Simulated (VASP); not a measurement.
# MgSe (Fm-3m) in VASP: notebook

Runs on MgSe. Level: PBEsol. Tasks: single point.

All numbers are computed with VASP 6.6.1; they aren't measurements. Logs are shortened: lines on timing, memory, paths and dates and some standing lists are left out, and cuts for length are marked.

### 1 The cell of the first run

Symmetry: Fm-3m, No. 225, cubic system. The conventional cell has a = 5.451 Å, b = 5.451 Å, c = 5.451 Å, α = 90.00°, β = 90.00°, γ = 90.00°. Se (site symmetry m-3m) has 6 Mg at 2.73 Å within 3.6 Å. Within 3.6 Å of Mg (site symmetry m-3m) lie 6 Se at 2.73 Å.

### 2 Single point, PBEsol

INCAR

```
SYSTEM = MgSe
PREC = Accurate ; ENCUT = 600
EDIFF = 1E-6 ; ISMEAR = -1
SIGMA = 0.05 ; LREAL = .False.
LASPH = .True. ; NELM = 120
ALGO = Normal ; ISIF = 2
LWAVE = .False. ; LCHARG = .False.
GGA = PS ; NBANDS = 11
GGA_COMPAT = .False.
```

KPOINTS

```
regular mesh
0
Gamma
  8 8 8
  0 0 0
```

POSCAR

```
MgSe
1.0
    0.0000000000      2.7255000000      2.7255000000
    2.7255000000      0.0000000000      2.7255000000
    2.7255000000      2.7255000000      0.0000000000
Se Mg
1 1
Direct
    0.5000000000      0.5000000000      0.5000000000
    0.0000000000      0.0000000000      0.0000000000
```

Potentials or basis: VASP PAW PBE potentials, release 64 (Se, Mg).

Run with:

```
$ cat potpaw_PBE.64/Se/POTCAR potpaw_PBE.64/Mg/POTCAR > POTCAR
$ mpirun -np 1 vasp_std > vasp.out
```

OUTCAR:

```text
SYSTEM = MgSe
   PREC = Accurate
   ENCUT = 600
   EDIFF = 1E-6
   ISMEAR = -1
   LREAL = .False.
   LASPH = .True.
   NELM = 120
   ISIF = 2
   GGA = PS

 ion  position               nearest neighbor table
   1  0.500  0.500  0.500-   2 2.73   2 2.73   2 2.73   2 2.73   2 2.73   2 2.73
   2  0.000  0.000  0.000-   1 2.73   1 2.73   1 2.73   1 2.73   1 2.73   1 2.73

  LATTYP: Found a face centered cubic cell.
 ALAT       =     5.4510000000

  Lattice vectors:

 A1 = (   0.0000000000,   2.7255000000,   2.7255000000)
 A2 = (   2.7255000000,   0.0000000000,   2.7255000000)
 A3 = (   2.7255000000,   2.7255000000,   0.0000000000)

Analysis of symmetry for initial positions (statically):
=====================================================================
 Subroutine PRICEL returns:
 Original cell was already a primitive cell.

 Routine SETGRP: Setting up the symmetry group for a
 face centered cubic supercell.

 Subroutine GETGRP returns: Found 48 space group operations
 (whereof 48 operations were pure point group operations)
 out of a pool of 48 trial point group operations.

The static configuration has the point symmetry O_h .

Analysis of symmetry for dynamics (positions and initial velocities):
=====================================================================
 Subroutine PRICEL returns:
 Original cell was already a primitive cell.

 Routine SETGRP: Setting up the symmetry group for a
 face centered cubic supercell.

 Subroutine GETGRP returns: Found 48 space group operations
 (whereof 48 operations were pure point group operations)
 out of a pool of 48 trial point group operations.

The dynamic configuration has the point symmetry O_h .

 Subroutine INISYM returns: Found 48 space group operations
 (whereof 48 operations are pure point group operations),
 and found     1 'primitive' translations

----------------------------------------------------------------------------------------

                                     Primitive cell

  volume of cell :      40.4919

  direct lattice vectors                    reciprocal lattice vectors
     0.000000000  2.725500000  2.725500000    -0.183452578  0.183452578  0.183452578
     2.725500000  0.000000000  2.725500000     0.183452578 -0.183452578  0.183452578
     2.725500000  2.725500000  0.000000000     0.183452578  0.183452578 -0.183452578

  length of vectors
     3.854439064  3.854439064  3.854439064     0.317749185  0.317749185  0.317749185

  position of ions in fractional coordinates (direct lattice)
     0.500000000  0.500000000  0.500000000
     0.000000000  0.000000000  0.000000000

  ion indices of the primitive-cell ions
   primitive index   ion index
                 1           1
                 2           2

----------------------------------------------------------------------------------------

 KPOINTS: regular mesh

Automatic generation of k-mesh.
 Grid dimensions read from file:
 generate k-points for:    8    8    8

 Generating k-lattice:

  Cartesian coordinates                     Fractional coordinates (reciprocal lattice)
    -0.022931572  0.022931572  0.022931572     0.125000000  0.000000000  0.000000000
     0.022931572 -0.022931572  0.022931572     0.000000000  0.125000000  0.000000000
     0.022931572  0.022931572 -0.022931572     0.000000000  0.000000000  0.125000000

  Length of vectors
     0.039718648  0.039718648  0.039718648

  Shift w.r.t. Gamma in fractional coordinates (k-lattice)
     0.000000000  0.000000000  0.000000000

 Subroutine IBZKPT returns following result:
 ===========================================

 Found     29 irreducible k-points:

 Following reciprocal coordinates:
            Coordinates               Weight
  0.000000  0.000000  0.000000      1.000000
  0.125000  0.000000  0.000000      8.000000
  0.250000  0.000000  0.000000      8.000000
  0.375000  0.000000  0.000000      8.000000
  0.500000  0.000000  0.000000      4.000000
  0.125000  0.125000  0.000000      6.000000
[... 16 lines left out ...]
  0.500000  0.250000  0.125000     48.000000
 -0.375000  0.250000  0.125000     24.000000
 [... further k-points ...]
   k-points           NKPTS =     29   k-points in BZ     NKDIM =     29   number of bands    NBANDS=     11
   number of dos      NEDOS =    301   number of ions     NIONS =      2
   total plane-waves  NPLWV =  32768
   dimension x,y,z NGX =    32 NGY =   32 NGZ =   32
   dimension x,y,z NGXF=    64 NGYF=   64 NGZF=   64
   ions per type =               1   1
   NGX,Y,Z   is equivalent  to a cutoff of  13.80, 13.80, 13.80 a.u.
   NGXF,Y,Z  is equivalent  to a cutoff of  27.60, 27.60, 27.60 a.u.
 SYSTEM =  MgSe
   PREC   = accura    normal or accurate (medium, high low for compatibility)
   ISTART =      0    job   : 0-new  1-cont  2-samecut
   ICHARG =      2    charge: 1-file 2-atom 10-const
   ISPIN  =      1    spin polarized calculation?
   LNONCOLLINEAR =      F non collinear calculations
   LSORBIT =      F    spin-orbit coupling
   LASPH  =      T    aspherical Exc in radial PAW
   ENCUT  =  600.0 eV  44.10 Ry    6.64 a.u.   7.70  7.70  7.70*2*pi/ulx,y,z
   NELM   =    120;   NELMIN=  2; NELMDL= -5     # of ELM steps
   EDIFF  = 0.1E-05   stopping-criterion for ELM
   LREAL  =      F    real-space projection
   EDIFFG = 0.1E-04   stopping-criterion for IOM
   NSW    =      0    number of steps for IOM
   IBRION =     -1    ionic relax: 0-MD 1-quasi-New 2-CG
   NFREE  =      0    steps in history (QN), initial steepest desc. (CG)
   ISIF   =      2    stress and relaxation
   ISYM   =      2    0-nonsym 1-usesym 2-fastsym
   POTIM  = 0.5000    time-step for ionic-motion
   TEBEG  =    0.0;   TEEND  =   0.0 temperature during run
   PSTRESS=    0.0 pullay stress
   NELECT =       8.0000    total number of electrons
   NUPDOWN=      -1.0000    fix difference up-down
   EMIN   =  10.00;   EMAX   =-10.00  energy-range for DOS
   EFERMI =   0.00;   METHOD = LEGACY
   ISMEAR =    -1;   SIGMA  =   0.05  broadening in eV -4-tet -1-fermi 0-gaus
   EFERMI_NEDOS =   21; number of points for ismear=-14 and -15
   IALGO  =     38    algorithm
   IMIX   =      4    mixing-type and parameters
     AMIX     =   0.40;   BMIX     =  1.00
     AMIX_MAG =   1.60;   BMIX_MAG =  1.00
  volume/ion in A,a.u.               =      20.25       136.63
  Fermi-wavevector in a.u.,A,eV,Ry     =   0.953488  1.801831 12.369596  0.909140
  Thomas-Fermi vector in A             =   2.082148
   LORBIT       =      0    0 simple, 1 ext, 2 COOP (PROOUT), +10 PAW based schemes
   GGA     = PS    functional components
   LHFCALC =     F    Hartree Fock is set to
   AEXX    =    0.0000 exact exchange contribution
   IVDW    =     0    specifies the selected vdW correction
   LEPSILON=     F    determine dielectric tensor
   LRPA    =     F    only Hartree local field effects (RPA)
 non-spin polarized calculation
  energy-cutoff  :      600.00
  volume of cell :       40.49
 maximum number of plane-waves:      1365
   NGX = 15   NGY = 15   NGZ = 15

 number of electron       8.0000000 magnetization

 Free energy of the ion-electron system (eV)
  ---------------------------------------------------
  ext. energy  EPLUGINS =         0.00000000
  ---------------------------------------------------
  free energy    TOTEN  =        -8.10613912 eV

  energy without entropy =       -8.10613912  energy(sigma->0) =       -8.10613912

 E-fermi :   4.0511     XC(G=0):  -9.6200

 val. band max:        3.1437499660   @ k =   0.0000   0.0000   0.0000
 cond. band min:       4.9056143161   @ k =   0.5000   0.5000   0.0000
 fundamental gap:      1.7618643501
 Fermi energy:         4.0511399438

 k-point     1 :       0.0000    0.0000    0.0000
  band No.  band energies     occupation
      1      -9.8277      2.00000
      2       3.1437      2.00000
      3       3.1437      2.00000
      4       3.1437      2.00000
      5       5.6439      0.00000
      6      10.4760      0.00000
      7      10.4760      0.00000
      8      10.4760      0.00000
      9      13.0845      0.00000
     10      13.0845      0.00000
     11      13.9363      0.00000

 k-point     2 :       0.1250    0.0000    0.0000
  band No.  band energies     occupation
      1      -9.6941      2.00000
      2       1.9030      2.00000
      3       3.0412      2.00000
      4       3.0412      2.00000
      5       6.6217      0.00000
      6      10.1517      0.00000
      7      10.7056      0.00000
      8      10.7056      0.00000
      9      12.0632      0.00000
     10      12.0632      0.00000
     11      13.8418      0.00000

 k-point     3 :       0.2500    0.0000    0.0000
  band No.  band energies     occupation
      1      -9.3358      2.00000
      2       0.0942      2.00000
      3       2.8196      2.00000
      4       2.8196      2.00000
      5       7.1635      0.00000
      6      10.1564      0.00000
      7      10.1564      0.00000
      8      10.8449      0.00000
      9      12.6615      0.00000
     10      12.6615      0.00000
     11      13.0601      0.00000

 k-point     4 :       0.3750    0.0000    0.0000
  band No.  band energies     occupation
      1      -8.9068      2.00000
      2      -1.3065      2.00000
      3       2.6267      2.00000
      4       2.6267      2.00000
      5       6.9655      0.00000
      6       9.4406      0.00000
      7       9.4406      0.00000
      8      11.8214      0.00000
      9      13.3337      0.00000
     10      14.5919      0.00000
     11      14.5919      0.00000

 k-point     5 :       0.5000    0.0000    0.0000
  band No.  band energies     occupation
      1      -8.6986      2.00000
      2      -1.8510      2.00000
      3       2.5534      2.00000
      4       2.5534      2.00000
      5       6.8496      0.00000
      6       9.1853      0.00000
      7       9.1853      0.00000
      8      11.7386      0.00000
      9      14.4605      0.00000
     10      16.9292      0.00000
     11      16.9292      0.00000
[... 211 lines left out ...]
 k-point    21 :       0.5000    0.5000    0.0000
  band No.  band energies     occupation
      1      -8.3731      2.00000
      2      -1.1721      2.00000
      3       1.3382      2.00000
      4       1.3382      2.00000
      5       4.9056      0.00000
      6       6.9826      0.00000
      7      14.7823      0.00000
      8      15.2559      0.00000
      9      15.2559      0.00000
     10      15.7704      0.00000
     11      19.0185      0.00000

 k-point    22 :       0.3750    0.2500    0.1250
  band No.  band energies     occupation
      1      -9.0568      2.00000
      2      -0.1621      2.00000
      3       1.5800      2.00000
      4       2.4305      2.00000
      5       7.9684      0.00000
      6       9.0714      0.00000
      7       9.3512      0.00000
      8      11.5249      0.00000
      9      12.6082      0.00000
     10      15.5418      0.00000
     11      15.9928      0.00000

 k-point    23 :       0.5000    0.2500    0.1250
  band No.  band energies     occupation
      1      -8.6966      2.00000
      2      -0.9654      2.00000
      3       1.0267      2.00000
      4       2.0895      2.00000
      5       7.8649      0.00000
      6       8.7643      0.00000
      7      10.2959      0.00000
      8      11.4041      0.00000
      9      13.9828      0.00000
     10      15.7520      0.00000
     11      16.5074      0.00000

 k-point    24 :      -0.3750    0.2500    0.1250
  band No.  band energies     occupation
      1      -8.5276      2.00000
      2      -1.3310      2.00000
      3       0.8819      2.00000
      4       1.9119      2.00000
      5       7.8451      0.00000
      6       8.4713      0.00000
      7      10.8493      0.00000
      8      12.1426      0.00000
      9      14.1248      0.00000
     10      14.8400      0.00000
     11      17.1474      0.00000

 [... further k-points ...]

------------------------ aborting loop because EDIFF is reached ----------------------------------------

  FORCE on cell =-STRESS in cart. coord.  units (eV):
  Direction    XX          YY          ZZ          XY          YZ          ZX
  --------------------------------------------------------------------------------------
  -------------------------------------------------------------------------------------
  Total       -0.0252685     -0.0252685     -0.0252685      0.0000000      0.0000000     -0.0000000
  in kB       -0.9998205     -0.9998205     -0.9998205      0.0000000      0.0000000     -0.0000000
  external PRESSURE =      -0.9998205 kB  Pullay stress =       0.0000000 kB

 VOLUME and BASIS-vectors are now :
 -----------------------------------------------------------------------------
  energy-cutoff  :      600.00
  volume of cell :       40.49
      direct lattice vectors                 reciprocal lattice vectors
     0.000000000  2.725500000  2.725500000    -0.183452578  0.183452578  0.183452578
     2.725500000  0.000000000  2.725500000     0.183452578 -0.183452578  0.183452578
     2.725500000  2.725500000  0.000000000     0.183452578  0.183452578 -0.183452578

 POSITION                                       TOTAL-FORCE (eV/Angst)
 -----------------------------------------------------------------------------------
      2.72550      2.72550      2.72550        -0.000000     -0.000000      0.000000
      0.00000      0.00000      0.00000         0.000000      0.000000     -0.000000
 -----------------------------------------------------------------------------------
    total drift:                               -0.000000     -0.000000      0.000000

  FREE ENERGIE OF THE ION-ELECTRON SYSTEM (eV)
  ---------------------------------------------------
  free  energy   TOTEN  =        -8.1061391239 eV

  energy  without entropy=       -8.1061391231  energy(sigma->0) =       -8.10613912
```

Run time: 14 s. Hardware: 1 thread of AMD EPYC 7R43 (Zen 3), shared host; peak memory 0.14 GiB.

What came out:

| Item | Value |
| --- | --- |
| Free energy | -8.1061 eV |
| Pressure | -0.1 GPa |
| Band gap on the k mesh | 1.76 eV (least direct gap 2.50 eV) |

Caveat: the PAW data sets were made with another functional, which shifts forces and pressure a little. A k mesh can miss the band edges.

### 3 Single point, PBEsol

INCAR

```
PREC = Accurate ; ENCUT = 600
EDIFF = 1E-6 ; ISMEAR = -1
SIGMA = 0.05 ; LREAL = F
LASPH = T ; NELM = 120
ALGO = Normal ; ISIF = 2
LWAVE = F ; LCHARG = T
GGA = PS ; LELF = T
LVHAR = T ; NBANDS = 11
GGA_COMPAT = F
```

KPOINTS

```
Automatic mesh
0
Gamma
  8 8 8
```

POSCAR is that of step 2.

Potentials or basis: VASP PAW PBE potentials, release 64 (Se, Mg).

Run with:

```
$ cat potpaw_PBE.64/Se/POTCAR potpaw_PBE.64/Mg/POTCAR > POTCAR
$ mpirun -np 1 vasp_std > vasp.out
```

It took 16 s on 1 thread of AMD EPYC 7R43 (Zen 3), shared host; peak memory 0.14 GiB.

It converged, with:

| Property | Result |
| --- | --- |
| Free energy | -8.1061 eV |
| Pressure | -0.1 GPa |
| Band gap on the k mesh | 1.76 eV (least direct gap 2.50 eV) |

Levels at points of the mesh, in eV from the valence-band top:
```
           k point  band 1  band 2  band 3  band 4  band 5  band 6  band 7  band 8  band 9
(0.00, 0.00, 0.00)  -12.97    0.00    0.00    0.00    2.50    7.33    7.33    7.33    9.94
(0.50, 0.00, 0.00)  -11.84   -4.99   -0.59   -0.59    3.71    6.04    6.04    8.59   11.32
(0.50, 0.50, 0.00)  -11.52   -4.32   -1.81   -1.81    1.76    3.84   11.64   12.11   12.11
```

Caveat: the PAW data sets were made with another functional, which shifts forces and pressure a little. A k mesh can miss the band edges.
